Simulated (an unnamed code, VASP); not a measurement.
## Co in VASP and in the unnamed code

```
Co
1.0
     0.00000    3.21737    3.21737
     3.21737    0.00000    3.21737
     3.21737    3.21737    0.00000
Co
6
Direct
  0.25000 0.25000 0.25000
  0.00000 0.00000 0.00000
  0.62500 0.62500 0.12500
  0.62500 0.12500 0.62500
  0.12500 0.62500 0.62500
  0.62500 0.62500 0.62500
```

Alike in both runs: task relaxation of cell and atoms; functional r2SCAN; k mesh 5 × 5 × 5; occupations fermi-dirac, width 0.1 eV; collinear spin.

|  | VASP | unnamed code |
| --- | --- | --- |
| version | VASP 6.6.1 | unnamed code |
| potentials or method | VASP PAW PBE potentials, release 64 (Co), cutoff 600 eV | plane waves, PAW |
| valence electrons in the cell | 54 | 102 |

```csv
,VASP,unnamed code,unnamed code less VASP
"gap on the k mesh at the Fermi level, each at its own relaxed structure (eV)",none,none,-
net moment per atom (μB),1.89,1.90,+0.006
size of the moment on the site where the two differ most (μB),1.92,2.01,+0.087
relaxed volume (Å³/atom),11.28,11.30,+0.013
relaxed length of the cell vector where the two differ most in proportion (Å),4.575,4.577,+0.0018
```

VASP's potentials were made for PBE, not for r2SCAN. Site moments also hang on the region over which each program counts them. A gap of «none» marks a metal or a gap that the smearing closes. VASP's potentials hold 54 valence electrons a cell and the unnamed code's 102, so a difference there can come from the potentials and not from the codes.
